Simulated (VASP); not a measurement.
# CsH (Fm-3m) in VASP: elastic constants with PBEsol

Aim: the elastic constants of CsH with PBEsol.

Program: VASP 6.6.1. These are calculated values, not measurements. Logs are shortened: lines on timing, memory, paths and dates and some standing lists are left out, and cuts for length are marked.

## (1) The cell of the first run

The structure is cubic, space group Fm-3m (No. 225). Conventional cell: a = 6.268 Å, b = 6.268 Å, c = 6.268 Å, α = 90.00°, β = 90.00°, γ = 90.00°. Within 4.1 Å of Cs (site symmetry m-3m) lie 6 H at 3.13 Å. H (site symmetry m-3m) has 6 Cs at 3.13 Å within 4.1 Å.

## (2) Elastic constants, PBEsol

INCAR reads:

```
SYSTEM = CsH
PREC = Accurate
ENCUT = 600
EDIFF = 1E-8
ISMEAR = 0
SIGMA = 0.01
LREAL = .FALSE.
LASPH = .TRUE.
NELM = 100
ALGO = Normal
ISIF = 3
LWAVE = .FALSE.
LCHARG = .TRUE.
GGA = PS
IBRION = 6
NFREE = 2
POTIM = 0.015
NSW = 1
```

KPOINTS reads:

```
Automatic mesh
0
G
  8 8 8
  0 0 0
```

POSCAR reads:

```
CsH
1.0
    0.0000000000      3.1339000000      3.1339000000
    3.1339000000      0.0000000000      3.1339000000
    3.1339000000      3.1339000000      0.0000000000
Cs H
1 1
Direct
    0.0000000000      0.0000000000      0.0000000000
    0.5000000000      0.5000000000      0.5000000000
```

Potentials or basis: VASP PAW PBE potentials, release 64 (Cs_sv, H).

Run with:

```console
$ cat potpaw_PBE.64/Cs_sv/POTCAR potpaw_PBE.64/H/POTCAR > POTCAR
$ mpirun -np 1 vasp_std > vasp.out
```

OUTCAR:

```text
SYSTEM = CsH
   PREC = Accurate
   ENCUT = 600
   EDIFF = 1E-8
   ISMEAR = 0
   LREAL = .FALSE.
   LASPH = .TRUE.
   NELM = 100
   ISIF = 3
   GGA = PS
   IBRION = 6
   NFREE = 2
   POTIM = 0.015
   NSW = 1

 ion  position               nearest neighbor table
   1  0.000  0.000  0.000-
   2  0.500  0.500  0.500-

  LATTYP: Found a face centered cubic cell.
 ALAT       =     6.2678000000

  Lattice vectors:

 A1 = (   0.0000000000,   3.1339000000,   3.1339000000)
 A2 = (   3.1339000000,   0.0000000000,   3.1339000000)
 A3 = (   3.1339000000,   3.1339000000,   0.0000000000)

Analysis of symmetry for initial positions (statically):
=====================================================================
 Subroutine PRICEL returns:
 Original cell was already a primitive cell.

 Routine SETGRP: Setting up the symmetry group for a
 face centered cubic supercell.

 Subroutine GETGRP returns: Found 48 space group operations
 (whereof 48 operations were pure point group operations)
 out of a pool of 48 trial point group operations.

The static configuration has the point symmetry O_h .

Analysis of symmetry for dynamics (positions and initial velocities):
=====================================================================
 Subroutine PRICEL returns:
 Original cell was already a primitive cell.

 Routine SETGRP: Setting up the symmetry group for a
 face centered cubic supercell.

 Subroutine GETGRP returns: Found 48 space group operations
 (whereof 48 operations were pure point group operations)
 out of a pool of 48 trial point group operations.

The dynamic configuration has the point symmetry O_h .

 Subroutine INISYM returns: Found 48 space group operations
 (whereof 48 operations are pure point group operations),
 and found     1 'primitive' translations

----------------------------------------------------------------------------------------

                                     Primitive cell

  volume of cell :      61.5581

  direct lattice vectors                    reciprocal lattice vectors
     0.000000000  3.133900000  3.133900000    -0.159545614  0.159545614  0.159545614
     3.133900000  0.000000000  3.133900000     0.159545614 -0.159545614  0.159545614
     3.133900000  3.133900000  0.000000000     0.159545614  0.159545614 -0.159545614

  length of vectors
     4.432003883  4.432003883  4.432003883     0.276341110  0.276341110  0.276341110

  position of ions in fractional coordinates (direct lattice)
     0.000000000  0.000000000  0.000000000
     0.500000000  0.500000000  0.500000000

  ion indices of the primitive-cell ions
   primitive index   ion index
                 1           1
                 2           2

----------------------------------------------------------------------------------------

 KPOINTS: Automatic mesh

Automatic generation of k-mesh.
 Grid dimensions read from file:
 generate k-points for:    8    8    8

 Generating k-lattice:

  Cartesian coordinates                     Fractional coordinates (reciprocal lattice)
    -0.019943202  0.019943202  0.019943202     0.125000000  0.000000000  0.000000000
[... 106 lines left out ...]
  free energy    TOTEN  =        -4.58906987 eV

  energy without entropy =       -4.58906987  energy(sigma->0) =       -4.58906987

------------------------ aborting loop because EDIFF is reached ----------------------------------------

  FORCE on cell =-STRESS in cart. coord.  units (eV):
  Direction    XX          YY          ZZ          XY          YZ          ZX
  --------------------------------------------------------------------------------------
  -------------------------------------------------------------------------------------
  Total       -0.0060123     -0.0060123     -0.0060123     -0.0000000      0.0000000     -0.0000000
  in kB       -0.1564812     -0.1564812     -0.1564812     -0.0000000      0.0000000     -0.0000000
  external PRESSURE =      -0.1564812 kB  Pullay stress =       0.0000000 kB
[... 89 lines left out ...]
  FREE ENERGIE OF THE ION-ELECTRON SYSTEM (eV)
  ---------------------------------------------------
  free  energy   TOTEN  =        -4.5879610565 eV

  energy  without entropy=       -4.5879610565  energy(sigma->0) =       -4.58796106

[... ionic steps 4 to 14 ...]

--------------------------------------- Ionic step       15  -------------------------------------------

 number of electron      10.0000000 magnetization

------------------------ aborting loop because EDIFF is reached ----------------------------------------
[... 67 lines left out ...]
--------------------------------------- Ionic step       17  -------------------------------------------

 number of electron      10.0000000 magnetization

 Free energy of the ion-electron system (eV)
  ---------------------------------------------------
  ext. energy  EPLUGINS =         0.00000000
  ---------------------------------------------------
  free energy    TOTEN  =        -4.58900408 eV

  energy without entropy =       -4.58900408  energy(sigma->0) =       -4.58900408

 E-fermi :   0.4402     XC(G=0):  -7.5988

 val. band max:        0.3121543926   @ k =   0.5000   0.0000   0.0000
 cond. band min:       2.3666647050   @ k =   0.5000   0.0000   0.0000
 fundamental gap:      2.0545103124
 Fermi energy:         0.4401951501

 k-point     1 :       0.0000    0.0000    0.0000
  band No.  band energies     occupation
      1     -21.1739      2.00000
      2      -7.5570      2.00000
      3      -7.5570      2.00000
      4      -7.5570      2.00000
      5      -1.5924      2.00000
      6       5.4237      0.00000
      7       5.4237      0.00000
      8       5.4237      0.00000
      9       6.2895      0.00000
[... 265 lines left out ...]
 k-point    24 :      -0.3750    0.2500    0.1250
  band No.  band energies     occupation
      1     -21.0620      2.00000
      2      -8.3922      2.00000
      3      -7.9148      2.00000
      4      -7.7470      2.00000
      5      -0.1497      2.00000
      6       3.1991      0.00000
      7       4.7253      0.00000
      8       5.6126      0.00000
      9       7.8040      0.00000

 [... further k-points ...]

------------------------ aborting loop because EDIFF is reached ----------------------------------------

  FORCE on cell =-STRESS in cart. coord.  units (eV):
  Direction    XX          YY          ZZ          XY          YZ          ZX
  --------------------------------------------------------------------------------------
  -------------------------------------------------------------------------------------
  Total       -0.0054585     -0.0064994     -0.0064994      0.0000000      0.0000000     -0.0000000
  in kB       -0.1420698     -0.1691602     -0.1691602      0.0000000      0.0000000     -0.0000000
  external PRESSURE =      -0.1601301 kB  Pullay stress =       0.0000000 kB
[... 17 lines left out ...]
  FREE ENERGIE OF THE ION-ELECTRON SYSTEM (eV)
  ---------------------------------------------------
  free  energy   TOTEN  =        -4.5890040830 eV

  energy  without entropy=       -4.5890040830  energy(sigma->0) =       -4.58900408

 INTERNAL STRAIN TENSORS FROM STRAINED CELLS
 ============================================

 INTERNAL STRAIN TENSOR FOR ION    1 for displacements in x,y,z  (eV/Angst):
          X           Y           Z          XY          YZ          ZX
  --------------------------------------------------------------------------------
  x     0.00000    -0.00000    -0.00000    -0.00000     0.00000     0.00000
  y    -0.00000     0.00000     0.00000    -0.00000    -0.00000     0.00000
  z     0.00000     0.00000     0.00000     0.00000    -0.00000    -0.00000

 INTERNAL STRAIN TENSORS FROM DISPLACED ATOMS
 ============================================

 INTERNAL STRAIN TENSOR FOR ION    1 for displacements in x,y,z  (eV/Angst):
          X           Y           Z          XY          YZ          ZX
  --------------------------------------------------------------------------------
  x     0.00000     0.00000     0.00000     0.00000     0.00000     0.00000
  y     0.00000     0.00000     0.00000     0.00000     0.00000     0.00000
  z     0.00000     0.00000     0.00000     0.00000     0.00000     0.00000

 INTERNAL STRAIN TENSOR FOR ION    2 for displacements in x,y,z  (eV/Angst):
          X           Y           Z          XY          YZ          ZX
  --------------------------------------------------------------------------------
  x     0.00000     0.00000     0.00000     0.00000     0.00000     0.00000
  y     0.00000     0.00000     0.00000     0.00000     0.00000     0.00000
  z     0.00000     0.00000     0.00000     0.00000     0.00000     0.00000

 Eigenvectors and eigenvalues of the dynamical matrix
 ----------------------------------------------------

   1 f  =   11.995981 THz    75.372972 2PiTHz  400.142855 cm-1    49.611369 meV
             X         Y         Z           dx          dy          dz
      0.000000  0.000000  0.000000     0.000000    0.086427    0.000000
      3.133900  3.133900  3.133900     0.000000   -0.996258    0.000000
[... 21 lines left out ...]
   6 f/i=    0.000097 THz     0.000612 2PiTHz    0.003249 cm-1     0.000403 meV
             X         Y         Z           dx          dy          dz
      0.000000  0.000000  0.000000     0.000000    0.000000    0.996258
      3.133900  3.133900  3.133900     0.000000    0.000000    0.086427

--------------------------------------------------------------------------------------------------------

 ELASTIC MODULI CONTR FROM IONIC RELAXATION (kBar)
 Direction    XX          YY          ZZ          XY          YZ          ZX
 --------------------------------------------------------------------------------
 XX           0.0000      0.0000      0.0000      0.0000      0.0000      0.0000
 YY           0.0000      0.0000      0.0000      0.0000      0.0000      0.0000
 ZZ           0.0000      0.0000      0.0000      0.0000      0.0000      0.0000
 XY           0.0000      0.0000      0.0000      0.0000      0.0000      0.0000
 YZ           0.0000      0.0000      0.0000      0.0000      0.0000      0.0000
 ZX           0.0000      0.0000      0.0000      0.0000      0.0000      0.0000
 --------------------------------------------------------------------------------

 TOTAL ELASTIC MODULI (kBar)
 Direction    XX          YY          ZZ          XY          YZ          ZX
 --------------------------------------------------------------------------------
 XX         263.8442     22.0702     22.0702      0.0000     -0.0000     -0.0000
 YY          22.0702    263.8442     22.0702     -0.0000     -0.0000      0.0000
 ZZ          22.0702     22.0702    263.8442      0.0000      0.0000      0.0000
 XY           0.0000     -0.0000      0.0000     54.8459      0.0000      0.0000
 YZ          -0.0000     -0.0000      0.0000      0.0000     54.8459      0.0000
 ZX          -0.0000      0.0000      0.0000      0.0000      0.0000     54.8459
 --------------------------------------------------------------------------------
```

Wall time 9 min (1 thread of Intel Xeon Platinum 8488C (Sapphire Rapids), shared host); peak memory 0.33 GiB.

What came out:

```
Elastic constants C11, C12, C44 : 26, 2, 5 GPa
Voigt bulk modulus              : 10 GPa
Highest phonon frequency at Γ   : 400 cm⁻¹
```

Phonon frequencies in cm⁻¹ (negative: imaginary):
```tsv
q point	frequencies
(0.000, 0.000, 0.000)	0 0 0 400 400 400
```

Elastic tensor in Voigt notation (GPa, in the Cartesian axes of the cell as first typed):
```
26  2  2  0  0  0
 2 26  2  0  0  0
 2  2 26  0  0  0
 0  0  0  5  0  0
 0  0  0  0  5  0
 0  0  0  0  0  5
```

Clamped-ion elastic tensor (GPa):
```
26  2  2  0  0  0
 2 26  2  0  0  0
 2  2 26  0  0  0
 0  0  0  5  0  0
 0  0  0  0  5  0
 0  0  0  0  0  5
```

Caveat: the PAW data sets were made with another functional, which shifts forces and pressure a little; spin-orbit coupling is left out, which moves the levels of the heavy elements.
